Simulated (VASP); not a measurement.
# Si16HC16 (a cell with a defect) in VASP: a series of runs

Si16HC16 (a cell with a defect) is run at these levels: PBE; tasks: single point.

Everything below comes from runs of VASP 6.6.1. Logs are shortened: lines on timing, memory, paths and dates and some standing lists are left out, and cuts for length are marked.

## (1) The cell of the first run

The cell holds a defect, 33 atoms: a = 6.188 Å, b = 6.188 Å, c = 10.129 Å, α = 90.00°, β = 90.00°, γ = 120.00°.

## (2) Single point, PBE, collinear spin

INCAR

```
SYSTEM = Si16HC16
PREC = Accurate
ENCUT = 520
EDIFF = 1E-6
ISMEAR = -1
SIGMA = 0.01
LREAL = Auto
LASPH = .True.
NELM = 200
ALGO = Normal
ISIF = 2
LWAVE = .False.
LCHARG = .False.
ISPIN = 2
MAGMOM = 0 0 0 0 0 0 0 0 0 0 0 0 0 0 0 0 0 0.01 0 0.1 0 0.03 0 0.35 0.02 0.01 0 0.1 0 0 0 0.02 0
LORBIT = 11
NUPDOWN = 1.0
GGA = PE
NBANDS = 90
GGA_COMPAT = .False.
```

KPOINTS

```
Automatic mesh
0
Gamma
  1 1 1
  0 0 0
```

POSCAR

```
Si16HC16
1.0
    6.1882622200      0.0000000600      0.0000000000
   -3.0941311600      5.3591922600      0.0000000000
    0.0000000000      0.0000000000     10.1293014700
Si C H
16 16 1
Direct
    0.3341165722      0.1685467937      0.9386581739
    0.1670124443      0.3348337160      0.4377651095
    0.0016181218     -0.0011733566      0.6860679032
    0.0023659707      0.0031534014      0.1898308179
    0.3430580406      0.6702713785      0.9347148294
    0.1671412473      0.8345976702      0.4383548765
    0.0000433808      0.5004136347      0.6865020675
    0.0022156092      0.5047831221      0.1909632217
    0.8029350459      0.1062181655      0.9249358239
    0.6674850447      0.3348253566      0.4377713181
    0.4968970288     -0.0011879748      0.6860686562
    0.5004688500      0.0031510779      0.1898304526
    0.8268535103      0.6703009500      0.9347079801
    0.6666082161      0.8335236646      0.4374263953
    0.4994156602      0.4991547170      0.6875352196
    0.4985903033      0.4975091592      0.1874995661
    0.3330683666      0.1664284785      0.7486984930
    0.1661881126      0.3350838565      0.2492416732
    0.0004038417      0.0012155725      0.4984743426
    0.0094504472      0.0058821519      0.0026908247
    0.3309172764      0.6650051457      0.7466173811
    0.1688842461      0.8380797292      0.2513431273
    0.0003144966      0.5009593307      0.4977994680
    0.0180360766      0.5364537995      0.0059131160
    0.8328694941      0.1660520089      0.7441584083
    0.6685479665      0.3350725300      0.2492443086
    0.5004946529      0.0012061314      0.4984717086
    0.4960927931      0.0058711714      0.0026899912
    0.8337634806      0.6650167616      0.7466124043
    0.6663276550      0.8329577899      0.2469903257
    0.5001888268      0.5007117555      0.4987492733
    0.4965616251      0.4934669761     -0.0010920022
   -0.3379922458     -0.1756338569      0.8754140153
```

Potentials or basis: VASP PAW PBE potentials, release 64 (Si, C, H).

Run with:

```sh
> cat potpaw_PBE.64/Si/POTCAR potpaw_PBE.64/C/POTCAR potpaw_PBE.64/H/POTCAR > POTCAR
> mpirun -np 1 vasp_gam > vasp.out
```

OUTCAR:

```text
SYSTEM = Si16HC16
   PREC = Accurate
   ENCUT = 520
   EDIFF = 1E-6
   ISMEAR = -1
   LREAL = Auto
   LASPH = .True.
   NELM = 200
   ISIF = 2
   ISPIN = 2
   LORBIT = 11
   NUPDOWN = 1.0
   GGA = PE

 ion  position               nearest neighbor table
   1  0.334  0.169  0.939-  32 1.85  28 1.86  20 1.86  17 1.92  16 3.08  13 3.08   5 3.08  15 3.10
                            12 3.10   4 3.10   5 3.11  13 3.11   9 3.12   9 3.12   3 3.12  11 3.12
   2  0.167  0.335  0.438-  23 1.88  31 1.89  19 1.89  18 1.91   4 3.08   8 3.08   7 3.09  14 3.09
                            10 3.09   6 3.09   3 3.09  15 3.09  16 3.10   6 3.10  10 3.10  14 3.10
   3  0.002  0.999  0.686-  17 1.89  29 1.89  25 1.89  19 1.90   9 2.94  11 3.06   6 3.07  13 3.07
                             7 3.08  15 3.09  14 3.09   2 3.09  15 3.10   7 3.11   1 3.12  11 3.12
   4  0.002  0.003  0.190-  18 1.88  22 1.88  30 1.89  20 1.90  16 3.07   2 3.08  12 3.08   8 3.08
                            14 3.09   6 3.09   1 3.10   8 3.10  12 3.11  16 3.12  13 3.14
   5  0.343  0.670  0.935-  33 1.81  32 1.89  24 1.89  21 1.91  28 1.93   9 2.78  13 2.99  15 3.06
                            11 3.07   1 3.08  16 3.11   1 3.11   7 3.11  12 3.14
   6  0.167  0.835  0.438-  23 1.89  27 1.89  19 1.89  22 1.89   8 3.07   3 3.07  11 3.07   7 3.09
                            12 3.09   4 3.09   2 3.09  10 3.09  14 3.09  14 3.09  10 3.10   2 3.10
   7  0.000  0.500  0.687-  21 1.87  29 1.87  25 1.88  23 1.91   3 3.08  11 3.08  10 3.09   2 3.09
                             6 3.09  15 3.09  15 3.09  11 3.11   3 3.11   5 3.11  13 3.11
   8  0.002  0.505  0.191-  24 1.88  26 1.88  18 1.88  22 1.89   6 3.07   2 3.08  10 3.08   4 3.08
                            12 3.08  16 3.09  16 3.09  12 3.10   4 3.10
   9  0.803  0.106  0.925-  33 1.59  28 1.85  20 1.85  25 1.86  24 2.45  13 2.78   5 2.78  11 2.94
                             3 2.94   1 3.12   1 3.12
  10  0.667  0.335  0.438-  23 1.88  31 1.89  27 1.89  26 1.91  12 3.08   8 3.08   7 3.09  14 3.09
                             2 3.09   6 3.09  11 3.09  15 3.09   6 3.10  16 3.10   2 3.10  14 3.10
  11  0.497  0.999  0.686-  17 1.89  21 1.89  25 1.89  27 1.90   9 2.94   3 3.06   6 3.07   5 3.07
                             7 3.08  15 3.09  14 3.09  10 3.09  15 3.10   7 3.11   1 3.12   3 3.12
  12  0.500  0.003  0.190-  26 1.88  22 1.88  30 1.89  28 1.90  16 3.07  10 3.08   4 3.08   8 3.08
                            14 3.09   6 3.09   1 3.10   8 3.10   4 3.11  16 3.12   5 3.14
  13  0.827  0.670  0.935-  33 1.81  32 1.89  24 1.89  29 1.91  20 1.93   9 2.78   5 2.99  15 3.06
                             3 3.07   1 3.08  16 3.11   1 3.11   7 3.11   4 3.14
  14  0.667  0.834  0.437-  31 1.89  27 1.89  19 1.89  30 1.93   4 3.09  12 3.09  10 3.09   2 3.09
                            11 3.09   3 3.09   6 3.09   6 3.09   2 3.10  10 3.10  15 3.10  16 3.11
  15  0.499  0.499  0.688-  17 1.89  29 1.89  21 1.89  31 1.91  13 3.06   5 3.06   3 3.09  11 3.09
                             7 3.09   7 3.09  10 3.09   2 3.09  11 3.10   1 3.10   3 3.10  14 3.10
  16  0.499  0.498  0.187-  26 1.89  18 1.89  30 1.90  32 1.91   4 3.07  12 3.07   1 3.08   8 3.09
                             8 3.09   2 3.10  10 3.10  14 3.11  13 3.11   5 3.11  12 3.12   4 3.12
  17  0.333  0.166  0.749-  11 1.89   3 1.89  15 1.89   1 1.92
  18  0.166  0.335  0.249-   4 1.88   8 1.88  16 1.89   2 1.91
  19  0.000  0.001  0.498-   6 1.89   2 1.89  14 1.89   3 1.90
  20  0.009  0.006  0.003-   9 1.85   1 1.86   4 1.90  13 1.93
  21  0.331  0.665  0.747-   7 1.87  15 1.89  11 1.89   5 1.91
  22  0.169  0.838  0.251-  12 1.88   4 1.88   8 1.89   6 1.89
[... 8 lines left out ...]
  31  0.500  0.501  0.499-  14 1.89   2 1.89  10 1.89  15 1.91
  32  0.497  0.493  0.999-   1 1.85  13 1.89   5 1.89  16 1.91
  33  0.662  0.824  0.875-   9 1.59  13 1.81   5 1.81

  LATTYP: Found a hexagonal cell.
 ALAT       =     6.1882622200
 C/A-ratio  =     1.6368571838

  Lattice vectors:

 A1 = (   6.1882622200,   0.0000000600,   0.0000000000)
 A2 = (  -3.0941311600,   5.3591922600,   0.0000000000)
 A3 = (   0.0000000000,   0.0000000000,  10.1293014700)

Analysis of symmetry for initial positions (statically):
=====================================================================
 Subroutine PRICEL returns:
 Original cell was already a primitive cell.

 Routine SETGRP: Setting up the symmetry group for a
 hexagonal supercell.

 Subroutine GETGRP returns: Found  1 space group operations
 (whereof  1 operations were pure point group operations)
 out of a pool of 24 trial point group operations.

The static configuration has the point symmetry C_1 .

Analysis of symmetry for dynamics (positions and initial velocities):
=====================================================================
 Subroutine PRICEL returns:
 Original cell was already a primitive cell.

 Routine SETGRP: Setting up the symmetry group for a
 hexagonal supercell.

 Subroutine GETGRP returns: Found  1 space group operations
 (whereof  1 operations were pure point group operations)
 out of a pool of 24 trial point group operations.

The dynamic configuration has the point symmetry C_1 .

Analysis of structural, dynamic, and magnetic symmetry:
=====================================================================
[... 151 lines left out ...]
   NSW    =      0    number of steps for IOM
   IBRION =     -1    ionic relax: 0-MD 1-quasi-New 2-CG
   NFREE  =      0    steps in history (QN), initial steepest desc. (CG)
   ISIF   =      2    stress and relaxation
   ISYM   =      2    0-nonsym 1-usesym 2-fastsym
   POTIM  = 0.5000    time-step for ionic-motion
   TEBEG  =    0.0;   TEEND  =   0.0 temperature during run
   PSTRESS=    0.0 pullay stress
   NELECT =     129.0000    total number of electrons
   NUPDOWN=       1.0000    fix difference up-down
   EMIN   =  10.00;   EMAX   =-10.00  energy-range for DOS
   EFERMI =   0.00;   METHOD = LEGACY
   ISMEAR =    -1;   SIGMA  =   0.01  broadening in eV -4-tet -1-fermi 0-gaus
   EFERMI_NEDOS =   21; number of points for ismear=-14 and -15
   IALGO  =     38    algorithm
   IMIX   =      4    mixing-type and parameters
     AMIX     =   0.40;   BMIX     =  1.00
     AMIX_MAG =   1.60;   BMIX_MAG =  1.00
  volume/ion in A,a.u.               =      10.18        68.70
  Fermi-wavevector in a.u.,A,eV,Ry     =   1.189932  2.248646 19.265015  1.415939
  Thomas-Fermi vector in A             =   2.326028
   LORBIT       =     11    0 simple, 1 ext, 2 COOP (PROOUT), +10 PAW based schemes
   GGA     = PE    functional components
   LHFCALC =     F    Hartree Fock is set to
   AEXX    =    0.0000 exact exchange contribution
   IVDW    =     0    specifies the selected vdW correction
   LEPSILON=     F    determine dielectric tensor
   LRPA    =     F    only Hartree local field effects (RPA)
 spin polarized calculation
  energy-cutoff  :      520.00
  volume of cell :      335.93
 maximum number of plane-waves:      4519
 NGX is ok and might be reduce to    48

 number of electron     129.0000002 magnetization       0.9999905

 Free energy of the ion-electron system (eV)
  ---------------------------------------------------
  ext. energy  EPLUGINS =         0.00000000
  ---------------------------------------------------
  free energy    TOTEN  =      -222.34049443 eV

  energy without entropy =     -222.34049443  energy(sigma->0) =     -222.34049443

 E-fermi :   8.4966     XC(G=0): -11.2520

 val. band max:        8.4333668924   @ k =   0.0000   0.0000   0.0000
 cond. band min:       9.1974040833   @ k =   0.0000   0.0000   0.0000
 fundamental gap:      0.7640371909
 Fermi energy:         8.7395088502

 spin component 1

 k-point     1 :       0.0000    0.0000    0.0000
  band No.  band energies     occupation
      1      -7.3310      1.00000
      2      -6.2238      1.00000
      3      -6.0384      1.00000
      4      -3.9299      1.00000
      5      -3.9184      1.00000
      6      -3.8126      1.00000
[... 68 lines left out ...]
     75      12.7317      0.00000
     76      12.7730      0.00000
 Fermi energy:         8.4965838988

 spin component 2

 k-point     1 :       0.0000    0.0000    0.0000
  band No.  band energies     occupation
      1      -7.2920      1.00000
      2      -6.1894      1.00000
      3      -6.0011      1.00000
      4      -3.8868      1.00000
      5      -3.8756      1.00000
      6      -3.7774      1.00000
[... 68 lines left out ...]
     75      12.7555      0.00000
     76      12.7861      0.00000
 [bands above 76 left out]

------------------------ aborting loop because EDIFF is reached ----------------------------------------

  FORCE on cell =-STRESS in cart. coord.  units (eV):
  Direction    XX          YY          ZZ          XY          YZ          ZX
  --------------------------------------------------------------------------------------
  -------------------------------------------------------------------------------------
  Total       24.7496021     21.1566932     -7.3961295     -0.0002399      1.1233660      0.0022290
  in kB      118.0405595    100.9045678    -35.2750425     -0.0011441      5.3577732      0.0106309
  external PRESSURE =      61.2233616 kB  Pullay stress =       0.0000000 kB

 VOLUME and BASIS-vectors are now :
 -----------------------------------------------------------------------------
  energy-cutoff  :      520.00
  volume of cell :      335.93
      direct lattice vectors                 reciprocal lattice vectors
     6.188262220  0.000000060  0.000000000     0.161596254  0.093297643  0.000000000
    -3.094131160  5.359192260  0.000000000    -0.000000002  0.186595283  0.000000000
     0.000000000  0.000000000 10.129301470     0.000000000  0.000000000  0.098723491

 POSITION                                       TOTAL-FORCE (eV/Angst)
 -----------------------------------------------------------------------------------
      1.54610      0.90327      9.50795        -0.001090      0.003221      0.004126
     -0.00250      1.79444      4.43425        -0.000712     -0.002114      0.005021
     -3.08049      5.35290      6.94939        -0.000762      0.001700      0.000118
      0.00488      0.01690      1.92285         0.003705     -0.001723     -0.001875
      0.04903      3.59211      9.46801         0.000551     -0.000563      0.008021
     -1.54804      4.47277      4.44023         0.000177      0.001293      0.004324
[... 25 lines left out ...]
      1.54600      2.64458     10.11824        -0.001387     -0.000009     -0.000291
      1.54598      4.41794      8.86733        -0.000001      0.012781     -0.001624
 -----------------------------------------------------------------------------------
    total drift:                                0.007534     -0.033319      0.045995

  FREE ENERGIE OF THE ION-ELECTRON SYSTEM (eV)
  ---------------------------------------------------
  free  energy   TOTEN  =      -222.3404944285 eV

  energy  without entropy=     -222.3404944285  energy(sigma->0) =     -222.34049443

 total charge

# of ion       s       p       d       tot
------------------------------------------
    1        0.685   0.997   0.000   1.682
    2        0.668   0.986   0.000   1.655
    3        0.668   0.982   0.000   1.650
    4        0.662   0.984   0.000   1.646
    5        0.669   0.961   0.000   1.629
    6        0.670   0.991   0.000   1.661
[... 25 lines left out ...]
   32        0.796   1.782   0.000   2.579
   33        0.630   0.026   0.000   0.656
--------------------------------------------------
tot         24.037  44.141   0.000  68.178

 magnetization (x)

# of ion       s       p       d       tot
------------------------------------------
    1       -0.001  -0.003   0.000  -0.004
    2       -0.000  -0.000   0.000  -0.000
    3       -0.000   0.000   0.000   0.000
    4       -0.001  -0.002   0.000  -0.002
    5       -0.002   0.001   0.000  -0.001
    6       -0.000   0.001   0.000   0.000
[... 25 lines left out ...]
   32        0.001   0.018   0.000   0.019
   33       -0.001  -0.000   0.000  -0.001
--------------------------------------------------
tot          0.017   0.506   0.000   0.524
```

Wall time 3.9 min (1 thread of Intel Xeon 8481C, shared host); peak memory 0.55 GiB.

What came out:

| Item | Value |
| --- | --- |
| Free energy | -222.3405 eV |
| Pressure | 6.1 GPa |
| Largest force | 0.016 eV/Å |
| Net moment | 1.00 μB per cell |
| Site moments | Si -0.00, +0.00, -0.01 (each value once); C +0.00, +0.01, +0.08, +0.03, +0.29, -0.00, +0.02 (each value once); H -0.00 μB |
| Valence electrons inside the program's atomic spheres | Si 1.68, 1.66, 1.65, 1.63, 1.67, 1.64 (each value once); C 2.58, 2.57, 2.47, 2.56 (each value once); H 0.66 |

Forces on the atoms (eV/Å):
```
Si  -0.001  0.003  0.004
Si  -0.001 -0.002  0.005
Si  -0.001  0.002  0.000
Si   0.004 -0.002 -0.002
Si   0.001 -0.001  0.008
Si   0.000  0.001  0.004
Si   0.000 -0.003  0.002
Si   0.001  0.004  0.009
Si   0.002 -0.015 -0.007
Si   0.000 -0.002  0.004
Si   0.000  0.002  0.000
Si  -0.004 -0.002 -0.001
Si   0.000 -0.002  0.009
Si   0.000  0.002  0.003
Si   0.000  0.001 -0.008
Si  -0.001  0.002 -0.002
C    0.001  0.002  0.001
C    0.005 -0.001 -0.009
C    0.003 -0.010  0.005
C   -0.003  0.009 -0.005
C    0.001  0.007  0.005
C   -0.002 -0.010 -0.011
C   -0.003  0.000  0.011
C    0.002 -0.008 -0.013
C    0.000  0.009 -0.001
C   -0.004 -0.001 -0.010
C   -0.003 -0.010  0.005
C    0.004  0.006 -0.004
C   -0.002  0.007  0.005
C    0.001  0.003 -0.004
C    0.002 -0.004  0.000
C   -0.001  0.000  0.000
H    0.000  0.013 -0.002
```

Caveat: the k points lie up to 1.17 Å⁻¹ apart, too coarse for converged energies, forces and pressures; the total moment is fixed, so each spin has its own Fermi level and the state may be an excited one.

[end of part 1 of 2]
